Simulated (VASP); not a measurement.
# LiMg31O32 (a cell with a defect) in VASP: single point with PBE0

Aim: the single point of LiMg31O32 (a cell with a defect) with PBE0.

Everything below comes from runs of VASP 6.6.1. Logs are shortened: lines on timing, memory, paths and dates and some standing lists are left out, and cuts for length are marked.

### 1 The cell of the first run

The cell holds a defect, 64 atoms: a = 8.434 Å, b = 8.434 Å, c = 8.434 Å, α = 90.00°, β = 90.00°, γ = 90.00°.

### 2 Single point, PBE0

Input file POSCAR:

```
LiMg31O32
1.0
    8.4340000000      0.0000000000      0.0000000000
    0.0000000000      8.4340000000      0.0000000000
    0.0000000000      0.0000000000      8.4340000000
Li O Mg
1 32 31
Direct
    0.0000000000      0.0000000000      0.0000000000
    0.2568200457      0.0000000000      0.0000000000
    0.7431799543      0.0000000000      0.0000000000
    0.0000000000      0.0000000000      0.2568200457
    0.0000000000      0.0000000000      0.7431799543
    0.0000000000      0.2568200457      0.0000000000
    0.0000000000      0.7431799543      0.0000000000
    0.2501881870      0.2501881870      0.2501881870
    0.2501881870      0.2501881870      0.7498118130
    0.2501881870      0.7498118130      0.2501881870
    0.2501881870      0.7498118130      0.7498118130
    0.7498118130      0.2501881870      0.2501881870
    0.7498118130      0.2501881870      0.7498118130
    0.7498118130      0.7498118130      0.2501881870
    0.7498118130      0.7498118130      0.7498118130
    0.2513207462      0.0000000000      0.5000000000
    0.2513207462      0.5000000000      0.0000000000
    0.7486792538      0.0000000000      0.5000000000
    0.7486792538      0.5000000000      0.0000000000
    0.0000000000      0.5000000000      0.2513207462
    0.0000000000      0.5000000000      0.7486792538
    0.5000000000      0.0000000000      0.2513207462
    0.5000000000      0.0000000000      0.7486792538
    0.0000000000      0.2513207462      0.5000000000
    0.0000000000      0.7486792538      0.5000000000
    0.5000000000      0.2513207462      0.0000000000
    0.5000000000      0.7486792538      0.0000000000
    0.2505770576      0.5000000000      0.5000000000
    0.7494229424      0.5000000000      0.5000000000
    0.5000000000      0.5000000000      0.2505770576
    0.5000000000      0.5000000000      0.7494229424
    0.5000000000      0.2505770576      0.5000000000
    0.5000000000      0.7494229424      0.5000000000
    0.0000000000      0.2466327959      0.2466327959
    0.0000000000      0.2466327959      0.7533672041
    0.0000000000      0.7533672041      0.2466327959
    0.0000000000      0.7533672041      0.7533672041
    0.2466327959      0.0000000000      0.2466327959
    0.2466327959      0.0000000000      0.7533672041
    0.7533672041      0.0000000000      0.2466327959
    0.7533672041      0.0000000000      0.7533672041
    0.2466327959      0.2466327959      0.0000000000
    0.2466327959      0.7533672041      0.0000000000
    0.7533672041      0.2466327959      0.0000000000
    0.7533672041      0.7533672041      0.0000000000
    0.0000000000      0.0000000000      0.5000000000
    0.0000000000      0.5000000000      0.0000000000
    0.5000000000      0.0000000000      0.0000000000
    0.5000000000      0.2491631055      0.2491631055
    0.5000000000      0.2491631055      0.7508368945
    0.5000000000      0.7508368945      0.2491631055
    0.5000000000      0.7508368945      0.7508368945
    0.2491631055      0.5000000000      0.2491631055
    0.2491631055      0.5000000000      0.7508368945
    0.7508368945      0.5000000000      0.2491631055
    0.7508368945      0.5000000000      0.7508368945
    0.2491631055      0.2491631055      0.5000000000
    0.2491631055      0.7508368945      0.5000000000
    0.7508368945      0.2491631055      0.5000000000
    0.7508368945      0.7508368945      0.5000000000
    0.0000000000      0.5000000000      0.5000000000
    0.5000000000      0.0000000000      0.5000000000
    0.5000000000      0.5000000000      0.0000000000
    0.5000000000      0.5000000000      0.5000000000
```

Input file INCAR.step1:

```
ALGO = Normal ; EDIFF = 1E-5
ENCUT = 650 ; GGA = PE
GGA_COMPAT = F ; ISIF = 2
ISMEAR = 0 ; LASPH = T
LCHARG = F ; LREAL = Auto
LWAVE = T ; NBANDS = 166
NELECT = 258.0 ; NELM = 120
PREC = Accurate ; SIGMA = 0.01
```

Input file INCAR.step2:

```
AEXX = 0.25 ; ALGO = Normal
EDIFF = 1E-6 ; ENCUT = 650
GGA = PE ; GGA_COMPAT = F
ISIF = 2 ; ISMEAR = 0
ISTART = 1 ; LASPH = T
LCHARG = F ; LHFCALC = T
LREAL = Auto ; LWAVE = F
NBANDS = 166 ; NELECT = 258.0
NELM = 120 ; PREC = Accurate
PRECFOCK = Fast ; SIGMA = 0.01
```

Input file KPOINTS:

```
k-points
0
Gamma
  1 1 1
```

Potentials or basis: VASP PAW PBE potentials, release 64 (Li_sv, O, Mg).

Launch:

```bash
cat potpaw_PBE.64/Li_sv/POTCAR potpaw_PBE.64/O/POTCAR potpaw_PBE.64/Mg/POTCAR > POTCAR
cp INCAR.step1 INCAR
mpirun -np 1 vasp_gam > vasp.out
cp INCAR.step2 INCAR
mpirun -np 1 vasp_gam > vasp.out
```

OUTCAR:

```text
AEXX = 0.25
   EDIFF = 1E-6
   ENCUT = 650
   GGA = PE
   ISIF = 2
   ISMEAR = 0
   ISTART = 1
   LASPH = T
   LHFCALC = T
   LREAL = Auto
   NELECT = 258.0
   NELM = 120
   PREC = Accurate
   PRECFOCK = Fast

 ion  position               nearest neighbor table
   1  0.000  0.000  0.000-   2 2.17   3 2.17   4 2.17   5 2.17   6 2.17   7 2.17  34 2.94  35 2.94
                            36 2.94  37 2.94  38 2.94  39 2.94  40 2.94  41 2.94  42 2.94  43 2.94
   2  0.257  0.000  0.000-  48 2.05  39 2.08  42 2.08  43 2.08  38 2.08   1 2.17
   3  0.743  0.000  0.000-  48 2.05  41 2.08  44 2.08  45 2.08  40 2.08   1 2.17
   4  0.000  0.000  0.257-  46 2.05  36 2.08  38 2.08  40 2.08  34 2.08   1 2.17
   5  0.000  0.000  0.743-  46 2.05  37 2.08  39 2.08  41 2.08  35 2.08   1 2.17
   6  0.000  0.257  0.000-  47 2.05  35 2.08  42 2.08  44 2.08  34 2.08   1 2.17
   7  0.000  0.743  0.000-  47 2.05  37 2.08  43 2.08  45 2.08  36 2.08   1 2.17
[... 74 lines left out ...]
  58  0.249  0.751  0.500-  16 2.10  25 2.10  10 2.11  11 2.11  28 2.12  33 2.12  46 2.97  61 2.98
                            62 2.98  53 2.99  54 2.99  51 2.99  52 2.99  64 2.99  36 3.00  37 3.00
  59  0.751  0.249  0.500-  18 2.10  24 2.10  12 2.11  13 2.11  29 2.12  32 2.12  46 2.97  61 2.98
                            62 2.98  55 2.99  56 2.99  49 2.99  50 2.99  64 2.99  34 3.00  35 3.00
  60  0.751  0.751  0.500-  18 2.10  25 2.10  14 2.11  15 2.11  29 2.12  33 2.12  46 2.97  61 2.98
                            62 2.98  55 2.99  56 2.99  51 2.99  52 2.99  64 2.99  36 3.00  37 3.00
  61  0.000  0.500  0.500-  20 2.10  21 2.10  24 2.10  25 2.10  28 2.11  29 2.11  53 2.98  54 2.98
                            55 2.98  56 2.98  57 2.98  58 2.98  59 2.98  60 2.98  34 3.02  35 3.02
  62  0.500  0.000  0.500-  16 2.10  18 2.10  22 2.10  23 2.10  32 2.11  33 2.11  49 2.98  50 2.98
                            51 2.98  52 2.98  57 2.98  58 2.98  59 2.98  60 2.98  38 3.02  39 3.02
  63  0.500  0.500  0.000-  17 2.10  19 2.10  26 2.10  27 2.10  30 2.11  31 2.11  49 2.98  50 2.98
                            51 2.98  52 2.98  53 2.98  54 2.98  55 2.98  56 2.98  42 3.02  43 3.02
  64  0.500  0.500  0.500-  28 2.10  29 2.10  30 2.10  31 2.10  32 2.10  33 2.10  49 2.99  50 2.99
                            51 2.99  52 2.99  53 2.99  54 2.99  55 2.99  56 2.99  57 2.99  58 2.99

  LATTYP: Found a simple cubic cell.
 ALAT       =     8.4340000000

  Lattice vectors:

 A1 = (   8.4340000000,   0.0000000000,   0.0000000000)
 A2 = (   0.0000000000,   8.4340000000,   0.0000000000)
 A3 = (   0.0000000000,   0.0000000000,   8.4340000000)

Analysis of symmetry for initial positions (statically):
=====================================================================
 Subroutine PRICEL returns:
 Original cell was already a primitive cell.

 Routine SETGRP: Setting up the symmetry group for a
 simple cubic supercell.

 Subroutine GETGRP returns: Found 48 space group operations
[... 239 lines left out ...]
  Fermi-wavevector in a.u.,A,eV,Ry     =   1.235704  2.335142 20.775613  1.526964
  Thomas-Fermi vector in A             =   2.370343
   LORBIT       =      0    0 simple, 1 ext, 2 COOP (PROOUT), +10 PAW based schemes
   GGA     = PE    functional components
   LHFCALC =     T    Hartree Fock is set to
   PRECFOCK=fast      Normal, Fast or Accurate (Low or Medium for compatibility)
   ENCUT4O =  -1.0   cutoff for four orbital integrals eV
   NKREDX  =     1    reduce k-point grid by
   NKREDY  =     1    reduce k-point grid by
   NKREDZ  =     1    reduce k-point grid by
   AEXX    =    0.2500 exact exchange contribution
   HFSCREEN=    0.0000 screening length (either q_TF or 0.3 A-1)
   HFSCREENC=   0.0000 screening length for correlation (either q_TF or 0.3 A-1)
   ENCUTFOCK=  -1.0 apply spherical cutoff to Coloumb kernel
   IVDW    =     0    specifies the selected vdW correction
   LEPSILON=     F    determine dielectric tensor
   LRPA    =     F    only Hartree local field effects (RPA)
 non-spin polarized calculation
 Gauss-broadening in eV      SIGMA  =   0.01
  energy-cutoff  :      650.00
  volume of cell :      599.93
 maximum number of plane-waves:     11324
 NGX is ok and might be reduce to    70
  NGX = 36; NGY = 36; NGZ = 36

 number of electron     257.9999917 magnetization

 Free energy of the ion-electron system (eV)
  ---------------------------------------------------
  ext. energy  EPLUGINS =         0.00000000
  ---------------------------------------------------
  free energy    TOTEN  =      -468.82699262 eV

  energy without entropy =     -468.82699262  energy(sigma->0) =     -468.82699262

 E-fermi :   1.6225     XC(G=0):  -8.6632

 val. band max:        1.4514637087   @ k =   0.0000   0.0000   0.0000
 cond. band min:       8.7113776712   @ k =   0.0000   0.0000   0.0000
 fundamental gap:      7.2599139625
 Fermi energy:         1.6225295300

 k-point     1 :       0.0000    0.0000    0.0000
  band No.  band energies     occupation
      1     -43.6605      2.00000
      2     -17.3821      2.00000
      3     -16.6366      2.00000
      4     -16.6366      2.00000
      5     -16.6366      2.00000
      6     -16.5871      2.00000
[... 133 lines left out ...]
    140      12.3505      0.00000
    141      13.1326      0.00000
 [bands above 141 left out]

------------------------ aborting loop because EDIFF is reached ----------------------------------------

  FORCE on cell =-STRESS in cart. coord.  units (eV):
  Direction    XX          YY          ZZ          XY          YZ          ZX
  --------------------------------------------------------------------------------------
  -------------------------------------------------------------------------------------
  Total       -3.1224370     -3.1224370     -3.1224370     -0.0000000     -0.0000000      0.0000000
  in kB       -8.3387985     -8.3387985     -8.3387985     -0.0000000     -0.0000000      0.0000000
  external PRESSURE =      -8.3387985 kB  Pullay stress =       0.0000000 kB

 VOLUME and BASIS-vectors are now :
 -----------------------------------------------------------------------------
  energy-cutoff  :      650.00
  volume of cell :      599.93
      direct lattice vectors                 reciprocal lattice vectors
     8.434000000  0.000000000  0.000000000     0.118567702  0.000000000  0.000000000
     0.000000000  8.434000000  0.000000000     0.000000000  0.118567702  0.000000000
     0.000000000  0.000000000  8.434000000     0.000000000  0.000000000  0.118567702

 POSITION                                       TOTAL-FORCE (eV/Angst)
 -----------------------------------------------------------------------------------
      0.00000      0.00000      0.00000         0.000000      0.000000     -0.000000
      2.16602      0.00000      0.00000        -0.007721      0.000000     -0.000000
      6.26798      0.00000      0.00000         0.007721     -0.000000     -0.000000
      0.00000      0.00000      2.16602         0.000000      0.000000     -0.007721
      0.00000      0.00000      6.26798         0.000000     -0.000000      0.007721
      0.00000      2.16602      0.00000         0.000000     -0.007721     -0.000000
[... 56 lines left out ...]
      4.21700      4.21700      0.00000         0.000000      0.000000     -0.000000
      4.21700      4.21700      4.21700         0.000000      0.000000     -0.000000
 -----------------------------------------------------------------------------------
    total drift:                                0.000003     -0.000002     -0.000004

  FREE ENERGIE OF THE ION-ELECTRON SYSTEM (eV)
  ---------------------------------------------------
  free  energy   TOTEN  =      -468.8269926206 eV

  energy  without entropy=     -468.8269926206  energy(sigma->0) =     -468.82699262
```

Wall time 45 min (1 thread of Intel Xeon 8259CL, shared host); peak memory 0.85 GiB.

Results:

| Property | Result |
| --- | --- |
| Free energy | -468.8270 eV |
| Largest force | 0.008 eV/Å |

Forces in eV/Å, atoms in the order of the input:
```
Li   0.000  0.000  0.000
O   -0.008  0.000  0.000
O    0.008  0.000  0.000
O    0.000  0.000 -0.008
O    0.000  0.000  0.008
O    0.000 -0.008  0.000
O    0.000  0.008  0.000
O    0.005  0.005  0.005
O    0.005  0.005 -0.005
O    0.005 -0.005  0.005
O    0.005 -0.005 -0.005
O   -0.005  0.005  0.005
O   -0.005  0.005 -0.005
O   -0.005 -0.005  0.005
O   -0.005 -0.005 -0.005
O   -0.001  0.000  0.000
O   -0.001  0.000  0.000
O    0.001  0.000  0.000
O    0.001  0.000  0.000
O    0.000  0.000 -0.001
O    0.000  0.000  0.001
O    0.000  0.000 -0.001
O    0.000  0.000  0.001
O    0.000 -0.001  0.000
O    0.000  0.001  0.000
O    0.000 -0.001  0.000
O    0.000  0.001  0.000
O    0.000  0.000  0.000
O    0.000  0.000  0.000
O    0.000  0.000  0.000
O    0.000  0.000  0.000
O    0.000  0.000  0.000
O    0.000  0.000  0.000
Mg   0.000 -0.002 -0.002
Mg   0.000 -0.002  0.002
Mg   0.000  0.002 -0.002
Mg   0.000  0.002  0.002
Mg  -0.002  0.000 -0.002
Mg  -0.002  0.000  0.002
Mg   0.002  0.000 -0.002
Mg   0.002  0.000  0.002
Mg  -0.002 -0.002  0.000
Mg  -0.002  0.002  0.000
Mg   0.002 -0.002  0.000
Mg   0.002  0.002  0.000
Mg   0.000  0.000  0.000
Mg   0.000  0.000  0.000
Mg   0.000  0.000  0.000
Mg   0.000  0.001  0.001
Mg   0.000  0.001 -0.001
Mg   0.000 -0.001  0.001
Mg   0.000 -0.001 -0.001
Mg   0.001  0.000  0.001
Mg   0.001  0.000 -0.001
Mg  -0.001  0.000  0.001
Mg  -0.001  0.000 -0.001
Mg   0.001  0.001  0.000
Mg   0.001 -0.001  0.000
Mg  -0.001  0.001  0.000
Mg  -0.001 -0.001  0.000
Mg   0.000  0.000  0.000
Mg   0.000  0.000  0.000
Mg   0.000  0.000  0.000
Mg   0.000  0.000  0.000
```

Levels at points of the mesh, in eV from the Fermi level:
```
           k point  band 126  band 127  band 128  band 129  band 130  band 131  band 132  band 133
(0.00, 0.00, 0.00)     -0.51     -0.17     -0.17     -0.17      7.09     10.22     10.27     10.27
```

Caveat: the k points lie up to 0.74 Å⁻¹ apart; the cell carries a net charge on a neutralising background, which shifts energy and pressure; the cell is charged against a uniform background, so pressure and absolute levels hang on convention; the PAW data sets were made with another functional, which shifts forces and pressure a little.
